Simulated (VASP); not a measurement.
A run of VASP 6.6.1 is set up as follows.

The input INCAR:

```
SYSTEM = Zr2CO2
ALGO = Normal
DIPOL = 0.5 0.5 0.613
EDIFF = 1E-6
ENCUT = 520
GGA = RE
GGA_COMPAT = .False.
IDIPOL = 3
ISIF = 2
ISMEAR = 0
IVDW = 12
LASPH = .True.
LCHARG = .False.
LDIPOL = .True.
LREAL = .False.
LWAVE = .False.
NBANDS = 28
NELM = 120
NELMDL = -8
PREC = Accurate
SIGMA = 0.04
```

File KPOINTS:

```
k-points
0
Gamma
  12 12 1
  0 0 0
```

Contents of POSCAR:

```
Zr2CO2
1.0
    3.2946163372      0.0000000000      0.0000000000
   -1.6473081686      2.8532214437      0.0000000000
    0.0000000000      0.0000000000     25.9200000000
O Zr C
2 2 1
Direct
    0.0000000000      0.0000000000      0.5242563663
    0.3333333333      0.6666666667      0.7025633683
    0.3333333333      0.6666666667      0.5589761575
    0.0000000000      0.0000000000      0.6666306700
    0.6666666667      0.3333333333      0.6129600459
```

Potentials or basis: VASP PAW PBE potentials, release 64 (O, Zr_sv, C).

Launch:

```sh
$ cat potpaw_PBE.64/O/POTCAR potpaw_PBE.64/Zr_sv/POTCAR potpaw_PBE.64/C/POTCAR > POTCAR
$ mpirun -np 1 vasp_std > vasp.out
```

Q: Predict the dispersion energy per atom.

A: -0.404 eV.

Q: Predict the largest force.

A: 0.448 eV/Å.

Forces in eV/Å, atoms in the order of the input:
```
O    0.000  0.000 -0.440
O    0.000  0.000  0.028
Zr   0.000  0.000  0.448
Zr   0.000  0.000  0.006
C    0.000  0.000 -0.042
```

Caveat: the PAW data sets were made with another functional, which shifts forces and pressure a little.

The revPBE+D3(BJ) single point behind this (5 atoms in its input) needed 4.5 min on one MPI rank of Intel Xeon 8481C. The host was shared with other jobs.
